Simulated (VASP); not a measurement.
# Hg (Fd-3m) in VASP: notebook

The runs below take Hg through relaxation of cell and atoms, single point, with LDA.

All numbers are computed with VASP 6.6.1; they aren't measurements. Logs are shortened: lines on timing, memory, paths and dates and some standing lists are left out, and cuts for length are marked.

### 1 The cell of the first run

It takes space group Fd-3m (No. 227, cubic). Conventional cell: a = 5.193 Å, b = 5.193 Å, c = 5.193 Å, α = 90.00°, β = 90.00°, γ = 90.00°. Within 3.0 Å of Hg (site symmetry -43m) lie 4 Hg at 2.25 Å.

### 2 Relaxation of cell and atoms, LDA, target pressure 130 GPa, at which the enthalpy is minimised

File INCAR:

```
SYSTEM = Hg
PREC = Accurate
ENCUT = 600
EDIFF = 1E-6
ISMEAR = -1
SIGMA = 0.08
LREAL = .False.
LASPH = .True.
NELM = 100
ALGO = Normal
ISIF = 3
LWAVE = .False.
LCHARG = .False.
IBRION = 2
NSW = 32
EDIFFG = -0.005
PSTRESS = 1300.0
```

File KPOINTS:

```
regular mesh
0
Gamma
  13 13 13
  0 0 0
```

File POSCAR:

```
Hg
1.0
    0.0000000000      2.5964746300      2.5964746300
    2.5964746300      0.0000000000      2.5964746300
    2.5964746300      2.5964746300      0.0000000000
Hg
2
Direct
   -0.1250000000     -0.1250000000     -0.1250000000
    0.1250000000      0.1250000000      0.1250000000
```

Potentials or basis: VASP PAW LDA potentials, release 64 (Hg).

Command:

```sh
cat potpaw_LDA.64/Hg/POTCAR > POTCAR
mpirun -np 1 vasp_std > vasp.out
```

OUTCAR:

```text
SYSTEM = Hg
   PREC = Accurate
   ENCUT = 600
   EDIFF = 1E-6
   ISMEAR = -1
   LREAL = .False.
   LASPH = .True.
   NELM = 100
   ISIF = 3
   IBRION = 2
   NSW = 32
   EDIFFG = -0.005
   PSTRESS = 1300.0

 ion  position               nearest neighbor table
   1  0.875  0.875  0.875-   2 2.25   2 2.25   2 2.25   2 2.25
   2  0.125  0.125  0.125-   1 2.25   1 2.25   1 2.25   1 2.25

  LATTYP: Found a face centered cubic cell.
 ALAT       =     5.1929492600

  Lattice vectors:

 A1 = (   0.0000000000,   2.5964746300,   2.5964746300)
 A2 = (   2.5964746300,   0.0000000000,   2.5964746300)
 A3 = (   2.5964746300,   2.5964746300,   0.0000000000)

Analysis of symmetry for initial positions (statically):
=====================================================================
 Subroutine PRICEL returns:
 Original cell was already a primitive cell.

 Routine SETGRP: Setting up the symmetry group for a
 face centered cubic supercell.

 Subroutine GETGRP returns: Found 48 space group operations
 (whereof 12 operations were pure point group operations)
 out of a pool of 48 trial point group operations.

The static configuration has the point symmetry D_3d.
 The point group associated with its full space group is O_h .

Analysis of symmetry for dynamics (positions and initial velocities):
=====================================================================
 Subroutine PRICEL returns:
 Original cell was already a primitive cell.

 Routine SETGRP: Setting up the symmetry group for a
 face centered cubic supercell.

 Subroutine GETGRP returns: Found 48 space group operations
 (whereof 12 operations were pure point group operations)
 out of a pool of 48 trial point group operations.

The dynamic configuration has the point symmetry D_3d.
 The point group associated with its full space group is O_h .

 Subroutine INISYM returns: Found 48 space group operations
 (whereof 12 operations are pure point group operations),
 and found     1 'primitive' translations

----------------------------------------------------------------------------------------

                                     Primitive cell

  volume of cell :      35.0092

  direct lattice vectors                    reciprocal lattice vectors
     0.000000000  2.596474630  2.596474630    -0.192568799  0.192568799  0.192568799
     2.596474630  0.000000000  2.596474630     0.192568799 -0.192568799  0.192568799
     2.596474630  2.596474630  0.000000000     0.192568799  0.192568799 -0.192568799

  length of vectors
     3.671969636  3.671969636  3.671969636     0.333538943  0.333538943  0.333538943

  position of ions in fractional coordinates (direct lattice)
     0.875000000  0.875000000  0.875000000
     0.125000000  0.125000000  0.125000000

  ion indices of the primitive-cell ions
   primitive index   ion index
                 1           1
                 2           2

----------------------------------------------------------------------------------------

 KPOINTS: regular mesh

Automatic generation of k-mesh.
 Grid dimensions read from file:
 generate k-points for:   13   13   13

 Generating k-lattice:

  Cartesian coordinates                     Fractional coordinates (reciprocal lattice)
    -0.014812985  0.014812985  0.014812985     0.076923077  0.000000000  0.000000000
     0.014812985 -0.014812985  0.014812985     0.000000000  0.076923077  0.000000000
     0.014812985  0.014812985 -0.014812985     0.000000000  0.000000000  0.076923077

  Length of vectors
     0.025656842  0.025656842  0.025656842

  Shift w.r.t. Gamma in fractional coordinates (k-lattice)
     0.000000000  0.000000000  0.000000000

 Subroutine IBZKPT returns following result:
 ===========================================

 Found     84 irreducible k-points:

 Following reciprocal coordinates:
            Coordinates               Weight
  0.000000  0.000000  0.000000      1.000000
  0.076923  0.000000  0.000000      8.000000
  0.153846  0.000000  0.000000      8.000000
  0.230769  0.000000  0.000000      8.000000
  0.307692  0.000000  0.000000      8.000000
  0.384615  0.000000  0.000000      8.000000
[... 16 lines left out ...]
  0.384615  0.153846  0.000000     24.000000
  0.461538  0.153846  0.000000     24.000000
 [... further k-points ...]
   k-points           NKPTS =     84   k-points in BZ     NKDIM =     84   number of bands    NBANDS=     16
   number of dos      NEDOS =    301   number of ions     NIONS =      2
   total plane-waves  NPLWV =  27000
   dimension x,y,z NGX =    30 NGY =   30 NGZ =   30
   dimension x,y,z NGXF=    60 NGYF=   60 NGZF=   60
   ions per type =               2
   NGX,Y,Z   is equivalent  to a cutoff of  13.58, 13.58, 13.58 a.u.
   NGXF,Y,Z  is equivalent  to a cutoff of  27.16, 27.16, 27.16 a.u.
 SYSTEM =  Hg
   PREC   = accura    normal or accurate (medium, high low for compatibility)
   ISTART =      0    job   : 0-new  1-cont  2-samecut
   ICHARG =      2    charge: 1-file 2-atom 10-const
   ISPIN  =      1    spin polarized calculation?
   LNONCOLLINEAR =      F non collinear calculations
   LSORBIT =      F    spin-orbit coupling
   LASPH  =      T    aspherical Exc in radial PAW
   ENCUT  =  600.0 eV  44.10 Ry    6.64 a.u.   7.33  7.33  7.33*2*pi/ulx,y,z
   NELM   =    100;   NELMIN=  2; NELMDL= -5     # of ELM steps
   EDIFF  = 0.1E-05   stopping-criterion for ELM
   LREAL  =      F    real-space projection
   EDIFFG = -.5E-02   stopping-criterion for IOM
   NSW    =     32    number of steps for IOM
   IBRION =      2    ionic relax: 0-MD 1-quasi-New 2-CG
   NFREE  =      1    steps in history (QN), initial steepest desc. (CG)
   ISIF   =      3    stress and relaxation
   ISYM   =      2    0-nonsym 1-usesym 2-fastsym
   POTIM  = 0.5000    time-step for ionic-motion
   TEBEG  =    0.0;   TEEND  =   0.0 temperature during run
   PSTRESS= 1300.0 pullay stress
   NELECT =      24.0000    total number of electrons
   NUPDOWN=      -1.0000    fix difference up-down
   EMIN   =  10.00;   EMAX   =-10.00  energy-range for DOS
   EFERMI =   0.00;   METHOD = LEGACY
   ISMEAR =    -1;   SIGMA  =   0.08  broadening in eV -4-tet -1-fermi 0-gaus
   EFERMI_NEDOS =   21; number of points for ismear=-14 and -15
   IALGO  =     38    algorithm
   IMIX   =      4    mixing-type and parameters
     AMIX     =   0.40;   BMIX     =  1.00
     AMIX_MAG =   1.60;   BMIX_MAG =  1.00
  volume/ion in A,a.u.               =      17.50       118.13
  Fermi-wavevector in a.u.,A,eV,Ry     =   1.443503  2.727826 28.350490  2.083702
  Thomas-Fermi vector in A             =   2.561904
   LORBIT       =      0    0 simple, 1 ext, 2 COOP (PROOUT), +10 PAW based schemes
   GGA     = CA    functional components
   LHFCALC =     F    Hartree Fock is set to
   AEXX    =    0.0000 exact exchange contribution
   IVDW    =     0    specifies the selected vdW correction
   LEPSILON=     F    determine dielectric tensor
   LRPA    =     F    only Hartree local field effects (RPA)
 conjugate gradient relaxation of ions
 non-spin polarized calculation
  energy-cutoff  :      600.00
  volume of cell :       35.01
 maximum number of plane-waves:      1211
 NGX is ok and might be reduce to    30

--------------------------------------- Ionic step        1  -------------------------------------------

 number of electron      23.9999998 magnetization

 Free energy of the ion-electron system (eV)
  ---------------------------------------------------
  ext. energy  EPLUGINS =         0.00000000
  ---------------------------------------------------
  free energy    TOTEN  =         5.50572402 eV

  energy without entropy =        5.52172325  energy(sigma->0) =        5.51372364

------------------------ aborting loop because EDIFF is reached ----------------------------------------

  FORCE on cell =-STRESS in cart. coord.  units (eV):
  Direction    XX          YY          ZZ          XY          YZ          ZX
  --------------------------------------------------------------------------------------
  -------------------------------------------------------------------------------------
  Total       30.6264191     30.6264191     30.6264191      0.0000000     -0.0000000     -0.0000000
  in kB     1401.6015131   1401.6015131   1401.6015131      0.0000000     -0.0000000     -0.0000000
  external PRESSURE =     101.6015131 kB  Pullay stress =    1300.0000000 kB

 VOLUME and BASIS-vectors are now :
 -----------------------------------------------------------------------------
  energy-cutoff  :      600.00
  volume of cell :       35.01
      direct lattice vectors                 reciprocal lattice vectors
     0.000000000  2.596474630  2.596474630    -0.192568799  0.192568799  0.192568799
     2.596474630  0.000000000  2.596474630     0.192568799 -0.192568799  0.192568799
     2.596474630  2.596474630  0.000000000     0.192568799  0.192568799 -0.192568799
[... 84 lines left out ...]
  FREE ENERGIE OF THE ION-ELECTRON SYSTEM (eV)
  ---------------------------------------------------
  free  energy   TOTEN  =         4.9488304325 eV

  energy  without entropy=        4.9650906823  energy(sigma->0) =        4.95696056

  enthalpy is  TOTEN    =        33.8932227373 eV   P V=       28.9443923048

--------------------------------------- Ionic step        4  -------------------------------------------

 number of electron      23.9999997 magnetization

 Free energy of the ion-electron system (eV)
  ---------------------------------------------------
  ext. energy  EPLUGINS =         0.00000000
  ---------------------------------------------------
  free energy    TOTEN  =         4.99120677 eV

  energy without entropy =        5.00745384  energy(sigma->0) =        4.99933030

 E-fermi :   5.9701     XC(G=0): -12.4005

 val. band max:        5.9693458133   @ k =   0.3846   0.1538   0.0769
 cond. band min:       5.9708688578   @ k =  -0.3846   0.3077   0.0769
 fundamental gap:      0.0015230445
 Fermi energy:         5.9701316153

 k-point     1 :       0.0000    0.0000    0.0000
  band No.  band energies     occupation
      1      -6.8802      2.00000
      2      -5.5747      2.00000
      3      -5.5747      2.00000
      4      -5.4166      2.00000
      5      -5.4166      2.00000
      6      -5.4166      2.00000
[... 8 lines left out ...]
     15      15.8763      0.00000
     16      15.8763      0.00000
[... 419 lines left out ...]
 k-point    24 :       0.4615    0.1538    0.0000
  band No.  band energies     occupation
      1      -6.1773      2.00000
      2      -5.6912      2.00000
      3      -5.6164      2.00000
      4      -5.0803      2.00000
      5      -4.7946      2.00000
      6      -4.4954      2.00000
[... 8 lines left out ...]
     15      13.4190      0.00000
     16      18.0046      0.00000

 [... further k-points ...]

------------------------ aborting loop because EDIFF is reached ----------------------------------------

  FORCE on cell =-STRESS in cart. coord.  units (eV):
  Direction    XX          YY          ZZ          XY          YZ          ZX
  --------------------------------------------------------------------------------------
  -------------------------------------------------------------------------------------
  Total       28.8971412     28.8971412     28.8971412     -0.0000000     -0.0000000      0.0000000
  in kB     1299.7871141   1299.7871141   1299.7871141     -0.0000000     -0.0000000      0.0000000
  external PRESSURE =      -0.2128859 kB  Pullay stress =    1300.0000000 kB

 VOLUME and BASIS-vectors are now :
 -----------------------------------------------------------------------------
  energy-cutoff  :      600.00
  volume of cell :       35.62
      direct lattice vectors                 reciprocal lattice vectors
     0.000000000  2.611486268  2.611486268    -0.191461853  0.191461853  0.191461853
     2.611486268 -0.000000000  2.611486268     0.191461853 -0.191461853  0.191461853
     2.611486268  2.611486268 -0.000000000     0.191461853  0.191461853 -0.191461853

 POSITION                                       TOTAL-FORCE (eV/Angst)
 -----------------------------------------------------------------------------------
      4.57010      4.57010      4.57010         0.000000      0.000000      0.000000
      0.65287      0.65287      0.65287        -0.000000     -0.000000     -0.000000
 -----------------------------------------------------------------------------------
    total drift:                               -0.000000      0.000000      0.000000

  FREE ENERGIE OF THE ION-ELECTRON SYSTEM (eV)
  ---------------------------------------------------
  free  energy   TOTEN  =         4.9912067675 eV

  energy  without entropy=        5.0074538412  energy(sigma->0) =        4.99933030

  enthalpy is  TOTEN    =        33.8930808945 eV   P V=       28.9018741270

 reached required accuracy - stopping structural energy minimisation
```

Run time: 2.5 min. Hardware: 1 thread of Intel Xeon Platinum 8375C at 2.90GHz (Ice Lake), shared host; peak memory 0.19 GiB.

Results:

```
Free energy                                                : 4.9912 eV
Relaxed volume                                             : 17.81 Å³/atom
Relaxed cell                                               : a = 3.693 Å, b = 3.693 Å, c = 3.693 Å, α = 60.00°, β = 60.00°, γ = 60.00°
Space group after relaxing (to 0.1 Å)                      : Fd-3m (No. 227)
Energy change on relaxing (the run minimises the enthalpy) : -257.3 meV/atom
Ionic steps                                                : 4
Pressure after relaxing                                    : 130.0 GPa
Band gap on the k mesh                                     : zero (bands 12 and 13 overlap by 10.47 eV)
```

The path:
```tsv
step	energy change (eV)	largest force (eV/Å)	pressure (GPa)	volume (Å³)
1	0.0000	0.0000	140.16	35.01
2	-3.6931	0.0000	68.14	40.94
3	-0.5569	0.0000	129.15	35.67
4	-0.5145	0.0000	129.98	35.62
```

Final structure:
```yaml
crystal:
  lattice:
    - [0.00000, 2.61149, 2.61149]
    - [2.61149, 0.00000, 2.61149]
    - [2.61149, 2.61149, 0.00000]
  atoms:
    - { symbol: Hg, position: [0.87500, 0.87500, 0.87500] }
    - { symbol: Hg, position: [0.12500, 0.12500, 0.12500] }
```

Levels at points of the mesh, in eV from the Fermi level:
```tsv
k point	band 8	band 9	band 10	band 11	band 12	band 13	band 14	band 15	band 16
(0.00, 0.00, 0.00)	-8.11	-8.11	-6.17	-6.17	8.97	9.03	9.91	9.91	9.91
```

Caveat: the cell is relaxed towards a set pressure, so the run minimises the enthalpy, not the energy; spin-orbit coupling is left out, which moves the levels of the heavy elements.

### 3 Single point, LDA

File INCAR:

```
ALGO = Normal
EDIFF = 1E-6
ENCUT = 520
GGA = CA
ISIF = 2
ISMEAR = -1
LASPH = T
LCHARG = F
LREAL = F
LWAVE = F
NBANDS = 19
NELM = 80
PREC = Accurate
SIGMA = 0.08
```

File KPOINTS:

```
k-points
0
Gamma
  13 13 13
```

File POSCAR:

```
Hg
1.0
    0.0000000000      2.5969611457      2.5969611457
    2.5969611457      0.0000000000      2.5969611457
    2.5969611457      2.5969611457      0.0000000000
Hg
2
Direct
   -0.1250000000     -0.1250000000     -0.1250000000
    0.1250000000      0.1250000000      0.1250000000
```

Potentials or basis: VASP PAW LDA potentials, release 64 (Hg).

Command:

```sh
cat potpaw_LDA.64/Hg/POTCAR > POTCAR
mpirun -np 1 vasp_std > vasp.out
```

OUTCAR:

```text
EDIFF = 1E-6
   ENCUT = 520
   GGA = CA
   ISIF = 2
   ISMEAR = -1
   LASPH = T
   LREAL = F
   NELM = 80
   PREC = Accurate

 ion  position               nearest neighbor table
   1  0.875  0.875  0.875-   2 2.25   2 2.25   2 2.25   2 2.25
   2  0.125  0.125  0.125-   1 2.25   1 2.25   1 2.25   1 2.25

  LATTYP: Found a face centered cubic cell.
 ALAT       =     5.1939222914

  Lattice vectors:

[... 712 lines left out ...]
     19      20.0040      0.00000

 [... further k-points ...]

------------------------ aborting loop because EDIFF is reached ----------------------------------------

  FORCE on cell =-STRESS in cart. coord.  units (eV):
  Direction    XX          YY          ZZ          XY          YZ          ZX
  --------------------------------------------------------------------------------------
  -------------------------------------------------------------------------------------
  Total       30.5200518     30.5200518     30.5200518     -0.0000000      0.0000000     -0.0000000
  in kB     1395.9488248   1395.9488248   1395.9488248     -0.0000000      0.0000000     -0.0000000
  external PRESSURE =    1395.9488248 kB  Pullay stress =       0.0000000 kB

 VOLUME and BASIS-vectors are now :
 -----------------------------------------------------------------------------
  energy-cutoff  :      520.00
  volume of cell :       35.03
      direct lattice vectors                 reciprocal lattice vectors
     0.000000000  2.596961146  2.596961146    -0.192532723  0.192532723  0.192532723
     2.596961146  0.000000000  2.596961146     0.192532723 -0.192532723  0.192532723
     2.596961146  2.596961146  0.000000000     0.192532723  0.192532723 -0.192532723

 POSITION                                       TOTAL-FORCE (eV/Angst)
 -----------------------------------------------------------------------------------
      4.54468      4.54468      4.54468        -0.000000     -0.000000     -0.000000
      0.64924      0.64924      0.64924         0.000000      0.000000      0.000000
 -----------------------------------------------------------------------------------
    total drift:                                0.000000     -0.000000     -0.000000

  FREE ENERGIE OF THE ION-ELECTRON SYSTEM (eV)
  ---------------------------------------------------
  free  energy   TOTEN  =         5.4892352496 eV

  energy  without entropy=        5.5052447231  energy(sigma->0) =        5.49723999
```

OSZICAR:

```text
N       E                     dE             d eps       ncg     rms          rms(c)
DAV:   1     0.202361216943E+03    0.20236E+03   -0.13040E+04  3192   0.129E+03
DAV:   2     0.924114879703E+01   -0.19312E+03   -0.18686E+03  3291   0.351E+02
DAV:   3     0.514525328210E+01   -0.40959E+01   -0.40859E+01  3745   0.572E+01
DAV:   4     0.513765506848E+01   -0.75982E-02   -0.75975E-02  3645   0.234E+00
DAV:   5     0.513764140515E+01   -0.13663E-04   -0.13663E-04  3568   0.925E-02    0.372E+01
DAV:   6     0.538073858691E+01    0.24310E+00   -0.14374E-01  3767   0.409E+00    0.228E+01
DAV:   7     0.548684203769E+01    0.10610E+00   -0.87686E-02  3523   0.254E+00    0.627E-01
DAV:   8     0.548925684876E+01    0.24148E-02   -0.17539E-02  3454   0.161E+00    0.211E-01
DAV:   9     0.548923480358E+01   -0.22045E-04   -0.97189E-05  3631   0.105E-01    0.769E-02
DAV:  10     0.548923501547E+01    0.21189E-06   -0.10479E-05  3559   0.208E-02    0.180E-02
DAV:  11     0.548923524961E+01    0.23414E-06   -0.19106E-06  2272   0.162E-02
   1 F= 0.54892352E+01 E0= 0.54972400E+01  d E =-.160095E-01
```

stdout:

```text
POSCAR found type information on POSCAR Hg
 POSCAR found :  1 types and       2 ions
 scaLAPACK will be used
 LDA part: xc-table for (Slater(with rela. corr.)+CA(PZ))
 , standard interpolation
 POSCAR, INCAR and KPOINTS ok, starting setup
 FFT: planning ... GRIDC
 FFT: planning ... GRID_SOFT
 FFT: planning ... GRID
 WAVECAR not read
 entering main loop
```

Run time: 48 s. Hardware: 1 thread of Intel Xeon 6975P-C (Granite Rapids), shared host; peak memory 0.17 GiB.

Results:

- Free energy: 5.4892 eV
- Pressure: 139.6 GPa
- Band gap on the k mesh: zero (bands 12 and 13 overlap by 10.57 eV)

Caveat: the cell stands under pressure; spin-orbit coupling is left out, which moves the levels of the heavy elements.

(Part 1 of 2 ends here.)

The gap in the log of VASP goes by the Fermi energy; the results here count the filled bands.